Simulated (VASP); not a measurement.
# GaF in VASP: a series of runs

GaF is run at these levels: PBE; tasks: relaxation of cell and atoms, single point.

Everything below comes from runs of VASP 6.6.1. Logs are shortened: lines on timing, memory, paths and dates and some standing lists are left out, and cuts for length are marked.

## Step 1: The cell of the first run

It takes space group F-43m (No. 216, cubic). The conventional cell has a = 5.692 Å, b = 5.692 Å, c = 5.692 Å, α = 90.00°, β = 90.00°, γ = 90.00°. Ga (site symmetry -43m) has 4 F at 2.46 Å within 3.3 Å. Within 3.3 Å of F (site symmetry -43m) lie 4 Ga at 2.46 Å.

## Step 2: Relaxation of cell and atoms, PBE, target pressure 10 GPa, at which the enthalpy is minimised

Input file INCAR:

```
SYSTEM = GaF
  PREC = Accurate
  ENCUT = 600
  EDIFF = 1E-6
  ISMEAR = -1
  SIGMA = 0.05
  LREAL = .False.
  LASPH = .True.
  NELM = 60
  ALGO = Normal
  ISIF = 3
  LWAVE = .False.
  LCHARG = .False.
  GGA = PE
  IBRION = 2
  NSW = 60
  EDIFFG = -0.01
  PSTRESS = 100.0
```

Input file KPOINTS:

```
Automatic mesh
0
Gamma
  8 8 8
  0 0 0
```

Input file POSCAR:

```
GaF
1.0
    0.0000000000      2.8462400000      2.8462400000
    2.8462400000      0.0000000000      2.8462400000
    2.8462400000      2.8462400000      0.0000000000
Ga F
1 1
Direct
    0.2500000000      0.2500000000      0.2500000000
    0.0000000000      0.0000000000      0.0000000000
```

Potentials or basis: VASP PAW PBE potentials, release 64 (Ga_d, F).

Launch:

```
$ cat potpaw_PBE.64/Ga_d/POTCAR potpaw_PBE.64/F/POTCAR > POTCAR
$ mpirun -np 1 vasp_std > vasp.out
```

OUTCAR:

```text
SYSTEM = GaF
   PREC = Accurate
   ENCUT = 600
   EDIFF = 1E-6
   ISMEAR = -1
   LREAL = .False.
   LASPH = .True.
   NELM = 60
   ISIF = 3
   GGA = PE
   IBRION = 2
   NSW = 60
   EDIFFG = -0.01
   PSTRESS = 100.0

 ion  position               nearest neighbor table
   1  0.250  0.250  0.250-
   2  0.000  0.000  0.000-

  LATTYP: Found a face centered cubic cell.
 ALAT       =     5.6924800000

  Lattice vectors:

 A1 = (   0.0000000000,   2.8462400000,   2.8462400000)
 A2 = (   2.8462400000,   0.0000000000,   2.8462400000)
 A3 = (   2.8462400000,   2.8462400000,   0.0000000000)

Analysis of symmetry for initial positions (statically):
=====================================================================
 Subroutine PRICEL returns:
 Original cell was already a primitive cell.

 Routine SETGRP: Setting up the symmetry group for a
 face centered cubic supercell.

 Subroutine GETGRP returns: Found 24 space group operations
 (whereof 24 operations were pure point group operations)
 out of a pool of 48 trial point group operations.

The static configuration has the point symmetry T_d .

Analysis of symmetry for dynamics (positions and initial velocities):
=====================================================================
 Subroutine PRICEL returns:
 Original cell was already a primitive cell.

 Routine SETGRP: Setting up the symmetry group for a
 face centered cubic supercell.

 Subroutine GETGRP returns: Found 24 space group operations
 (whereof 24 operations were pure point group operations)
 out of a pool of 48 trial point group operations.

The dynamic configuration has the point symmetry T_d .

 Subroutine INISYM returns: Found 24 space group operations
 (whereof 24 operations are pure point group operations),
 and found     1 'primitive' translations

----------------------------------------------------------------------------------------

                                     Primitive cell

  volume of cell :      46.1152

  direct lattice vectors                    reciprocal lattice vectors
     0.000000000  2.846240000  2.846240000    -0.175670358  0.175670358  0.175670358
     2.846240000  0.000000000  2.846240000     0.175670358 -0.175670358  0.175670358
     2.846240000  2.846240000  0.000000000     0.175670358  0.175670358 -0.175670358

  length of vectors
     4.025191210  4.025191210  4.025191210     0.304269986  0.304269986  0.304269986

  position of ions in fractional coordinates (direct lattice)
     0.250000000  0.250000000  0.250000000
     0.000000000  0.000000000  0.000000000

  ion indices of the primitive-cell ions
   primitive index   ion index
                 1           1
                 2           2

----------------------------------------------------------------------------------------

 KPOINTS: Automatic mesh

Automatic generation of k-mesh.
 Grid dimensions read from file:
 generate k-points for:    8    8    8

 Generating k-lattice:

  Cartesian coordinates                     Fractional coordinates (reciprocal lattice)
    -0.021958795  0.021958795  0.021958795     0.125000000  0.000000000  0.000000000
     0.021958795 -0.021958795  0.021958795     0.000000000  0.125000000  0.000000000
     0.021958795  0.021958795 -0.021958795     0.000000000  0.000000000  0.125000000

  Length of vectors
     0.038033748  0.038033748  0.038033748

  Shift w.r.t. Gamma in fractional coordinates (k-lattice)
     0.000000000  0.000000000  0.000000000

 Subroutine IBZKPT returns following result:
 ===========================================

 Found     29 irreducible k-points:

 Following reciprocal coordinates:
            Coordinates               Weight
  0.000000  0.000000  0.000000      1.000000
  0.125000  0.000000  0.000000      8.000000
  0.250000  0.000000  0.000000      8.000000
  0.375000  0.000000  0.000000      8.000000
  0.500000  0.000000  0.000000      4.000000
  0.125000  0.125000  0.000000      6.000000
[... 16 lines left out ...]
  0.500000  0.250000  0.125000     48.000000
 -0.375000  0.250000  0.125000     24.000000
 [... further k-points ...]
   k-points           NKPTS =     29   k-points in BZ     NKDIM =     29   number of bands    NBANDS=     14
   number of dos      NEDOS =    301   number of ions     NIONS =      2
   total plane-waves  NPLWV =  32768
   dimension x,y,z NGX =    32 NGY =   32 NGZ =   32
   dimension x,y,z NGXF=    64 NGYF=   64 NGZF=   64
   ions per type =               1   1
   NGX,Y,Z   is equivalent  to a cutoff of  13.22, 13.22, 13.22 a.u.
   NGXF,Y,Z  is equivalent  to a cutoff of  26.43, 26.43, 26.43 a.u.
 SYSTEM =  GaF
   PREC   = accura    normal or accurate (medium, high low for compatibility)
   ISTART =      0    job   : 0-new  1-cont  2-samecut
   ICHARG =      2    charge: 1-file 2-atom 10-const
   ISPIN  =      1    spin polarized calculation?
   LNONCOLLINEAR =      F non collinear calculations
   LSORBIT =      F    spin-orbit coupling
   LASPH  =      T    aspherical Exc in radial PAW
   ENCUT  =  600.0 eV  44.10 Ry    6.64 a.u.   8.04  8.04  8.04*2*pi/ulx,y,z
   NELM   =     60;   NELMIN=  2; NELMDL= -5     # of ELM steps
   EDIFF  = 0.1E-05   stopping-criterion for ELM
   LREAL  =      F    real-space projection
   EDIFFG = -.1E-01   stopping-criterion for IOM
   NSW    =     60    number of steps for IOM
   IBRION =      2    ionic relax: 0-MD 1-quasi-New 2-CG
   NFREE  =      1    steps in history (QN), initial steepest desc. (CG)
   ISIF   =      3    stress and relaxation
   ISYM   =      2    0-nonsym 1-usesym 2-fastsym
   POTIM  = 0.5000    time-step for ionic-motion
   TEBEG  =    0.0;   TEEND  =   0.0 temperature during run
   PSTRESS=  100.0 pullay stress
   NELECT =      20.0000    total number of electrons
   NUPDOWN=      -1.0000    fix difference up-down
   EMIN   =  10.00;   EMAX   =-10.00  energy-range for DOS
   EFERMI =   0.00;   METHOD = LEGACY
   ISMEAR =    -1;   SIGMA  =   0.05  broadening in eV -4-tet -1-fermi 0-gaus
   EFERMI_NEDOS =   21; number of points for ismear=-14 and -15
   IALGO  =     38    algorithm
   IMIX   =      4    mixing-type and parameters
     AMIX     =   0.40;   BMIX     =  1.00
     AMIX_MAG =   1.60;   BMIX_MAG =  1.00
  volume/ion in A,a.u.               =      23.06       155.60
  Fermi-wavevector in a.u.,A,eV,Ry     =   1.239186  2.341723 20.892875  1.535583
  Thomas-Fermi vector in A             =   2.373680
   LORBIT       =      0    0 simple, 1 ext, 2 COOP (PROOUT), +10 PAW based schemes
   GGA     = PE    functional components
   LHFCALC =     F    Hartree Fock is set to
   AEXX    =    0.0000 exact exchange contribution
   IVDW    =     0    specifies the selected vdW correction
   LEPSILON=     F    determine dielectric tensor
   LRPA    =     F    only Hartree local field effects (RPA)
 conjugate gradient relaxation of ions
 non-spin polarized calculation
  energy-cutoff  :      600.00
  volume of cell :       46.12
 maximum number of plane-waves:      1572
   NGX = 17   NGY = 17   NGZ = 17

--------------------------------------- Ionic step        1  -------------------------------------------

 number of electron      20.0000005 magnetization

 Free energy of the ion-electron system (eV)
  ---------------------------------------------------
  ext. energy  EPLUGINS =         0.00000000
  ---------------------------------------------------
  free energy    TOTEN  =        -7.54055112 eV

  energy without entropy =       -7.54055112  energy(sigma->0) =       -7.54055112

------------------------ aborting loop because EDIFF is reached ----------------------------------------

  FORCE on cell =-STRESS in cart. coord.  units (eV):
  Direction    XX          YY          ZZ          XY          YZ          ZX
  --------------------------------------------------------------------------------------
  -------------------------------------------------------------------------------------
  Total       -0.0428658     -0.0428658     -0.0428658      0.0000000      0.0000000      0.0000000
  in kB       -1.4892822     -1.4892822     -1.4892822      0.0000000      0.0000000      0.0000000
  external PRESSURE =    -101.4892822 kB  Pullay stress =     100.0000000 kB
[... 175 lines left out ...]
  enthalpy is  TOTEN    =        -5.0277200513 eV   P V=        2.2769186145

--------------------------------------- Ionic step        6  -------------------------------------------

 number of electron      19.9999999 magnetization

 Free energy of the ion-electron system (eV)
  ---------------------------------------------------
  ext. energy  EPLUGINS =         0.00000000
  ---------------------------------------------------
  free energy    TOTEN  =        -7.30046988 eV

  energy without entropy =       -7.30046945  energy(sigma->0) =       -7.30046967

 E-fermi :   2.9714     XC(G=0):  -9.1148

 val. band max:        2.3510672068   @ k =   0.5000   0.5000   0.0000
 cond. band min:       3.4933137519   @ k =   0.5000   0.5000   0.0000
 fundamental gap:      1.1422465451
 Fermi energy:         2.9714014005

 k-point     1 :       0.0000    0.0000    0.0000
  band No.  band energies     occupation
      1     -21.4854      2.00000
      2     -11.8469      2.00000
      3     -11.8469      2.00000
      4     -11.8469      2.00000
      5     -11.7778      2.00000
      6     -11.7778      2.00000
      7      -2.6953      2.00000
      8      -2.6953      2.00000
      9      -2.6953      2.00000
     10      -2.6839      2.00000
     11       9.0207      0.00000
     12       9.0207      0.00000
     13       9.0207      0.00000
     14      13.3111      0.00000
[... 375 lines left out ...]
 k-point    24 :      -0.3750    0.2500    0.1250
  band No.  band energies     occupation
      1     -21.3765      2.00000
      2     -11.8213      2.00000
      3     -11.8073      2.00000
      4     -11.7768      2.00000
      5     -11.7665      2.00000
      6     -11.7202      2.00000
      7      -4.7208      2.00000
      8      -3.3997      2.00000
      9      -3.0602      2.00000
     10       1.6235      2.00000
     11       4.6491      0.00000
     12       6.9927      0.00000
     13       8.6053      0.00000
     14      12.6971      0.00000

 [... further k-points ...]
[... 5 lines left out ...]
  --------------------------------------------------------------------------------------
  -------------------------------------------------------------------------------------
  Total        2.2836430      2.2836430      2.2836430      0.0000000      0.0000000     -0.0000000
  in kB      100.4799976    100.4799976    100.4799976      0.0000000      0.0000000     -0.0000000
  external PRESSURE =       0.4799976 kB  Pullay stress =     100.0000000 kB
[... 17 lines left out ...]
  FREE ENERGIE OF THE ION-ELECTRON SYSTEM (eV)
  ---------------------------------------------------
  free  energy   TOTEN  =        -7.3004698830 eV

  energy  without entropy=       -7.3004694520  energy(sigma->0) =       -7.30046967

  enthalpy is  TOTEN    =        -5.0277359050 eV   P V=        2.2727339781

 reached required accuracy - stopping structural energy minimisation
```

It took 28 s on 1 thread of Intel Xeon 6975P-C (Granite Rapids), shared host; peak memory 0.2 GiB.

What came out:

```yaml
Free_energy: -7.3005 eV
Relaxed_volume: 18.21 Å³/atom
Relaxed_cell: a = 3.720 Å, b = 3.720 Å, c = 3.720 Å, α = 60.00°, β = 60.00°, γ = 60.00°
Space_group_after_relaxing_to_0.05_Å: F-43m (No. 216)
Energy_change_on_relaxing_the_enthalpy_is_what_falls: +120.0 meV/atom
Ionic_steps: 6
Pressure_after_relaxing: 10.0 GPa
Band_gap_on_the_k_mesh: 1.14 eV, direct
```

The path:
```csv
step,energy change (eV),largest force (eV/Å),pressure (GPa),volume (Å³)
1,0.0000,0.0000,-0.15,46.12
2,0.2031,0.0000,8.95,37.04
3,0.2369,0.0000,9.88,36.47
4,0.2480,0.0000,10.32,36.29
5,0.2359,0.0000,9.83,36.48
6,0.2401,0.0000,10.05,36.41
```

Final structure:
```cif
data_structure
_symmetry_space_group_name_H-M 'P 1'
_symmetry_Int_Tables_number 1
_cell_length_a 3.7204
_cell_length_b 3.7204
_cell_length_c 3.7204
_cell_angle_alpha 60.000
_cell_angle_beta 60.000
_cell_angle_gamma 60.000
_cell_volume 36.41
loop_
_atom_site_label
_atom_site_type_symbol
_atom_site_fract_x
_atom_site_fract_y
_atom_site_fract_z
_atom_site_occupancy
Ga1 Ga 0.25000 0.25000 0.25000 1
F1 F 0.00000 0.00000 0.00000 1
```

Caveat: the cell is relaxed towards a set pressure, so the enthalpy falls and the energy may rise; the volume moved by over 15 % at a fixed basis, so the end points are rough.

[end of part 1 of 2]
